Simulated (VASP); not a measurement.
Wanted: the native input for a VASP 6.6.1 run.

* Task: single point
* Functional: r2SCAN
* Potentials or basis: VASP PAW PBE potentials, release 64 (Au)
* Cutoff: 550 eV
* k mesh: 7 × 7 × 7
* Occupations: fermi-dirac, width 0.05 eV
* Spin: no spin polarisation
* Dipole correction: no
* Further INCAR settings: ALGO = Normal; EDIFF = 1e-06; NBANDS = 12

Au:

```xyz
1
Lattice="0.0000 2.0609 2.0609 2.0609 0.0000 2.0609 2.0609 2.0609 0.0000" Properties=species:S:1:pos:R:3 pbc="T T T"
Au    0.0000    0.0000    0.0000
```

The input as run:

POSCAR

```
Au
1.0
    0.0000000000      2.0608974562      2.0608974562
    2.0608974562      0.0000000000      2.0608974562
    2.0608974562      2.0608974562      0.0000000000
Au
1
Direct
    0.0000000000      0.0000000000      0.0000000000
```

INCAR.step1

```
PREC = Accurate
ENCUT = 550
ISMEAR = -1
SIGMA = 0.05
LREAL = F
LASPH = T
NELM = 120
NBANDS = 12
GGA = PE
ALGO = Normal
EDIFF = 1E-5
LWAVE = T
LCHARG = F
GGA_COMPAT = F
```

INCAR.step2

```
PREC = Accurate
ENCUT = 550
EDIFF = 1E-6
ISMEAR = -1
SIGMA = 0.05
LREAL = F
LASPH = T
NELM = 120
ALGO = Normal
ISIF = 2
LWAVE = F
LCHARG = T
METAGGA = R2SCAN
LMIXTAU = T
LELF = T
LVHAR = T
NBANDS = 12
ISTART = 1
GGA_COMPAT = F
```

KPOINTS

```
Automatic mesh
0
Gamma
  7 7 7
```

Potentials or basis: VASP PAW PBE potentials, release 64 (Au).

Command:

```sh
$ cat potpaw_PBE.64/Au/POTCAR > POTCAR
$ cp INCAR.step1 INCAR
$ mpirun -np 1 vasp_std > vasp.out
$ cp INCAR.step2 INCAR
$ mpirun -np 1 vasp_std > vasp.out
```

Results of the run:

```json
{
 "Pressure": "0.2 GPa",
 "Band gap on the k mesh": "zero (an odd number of electrons rules out a gap without spin polarisation)"
}
```

Caveat: the k points lie up to 0.38 Å⁻¹ apart, too coarse for converged energies and pressures of a metal; the PAW data sets were made with another functional, which shifts forces and pressure a little; spin-orbit coupling is left out, which moves the levels of the heavy elements.

Wall time 16 s on 1 thread of Intel(R) Xeon(R) Platinum 8375C CPU @ 2.90GHz (Ice Lake) (shared host), peak memory 0.14 GiB.
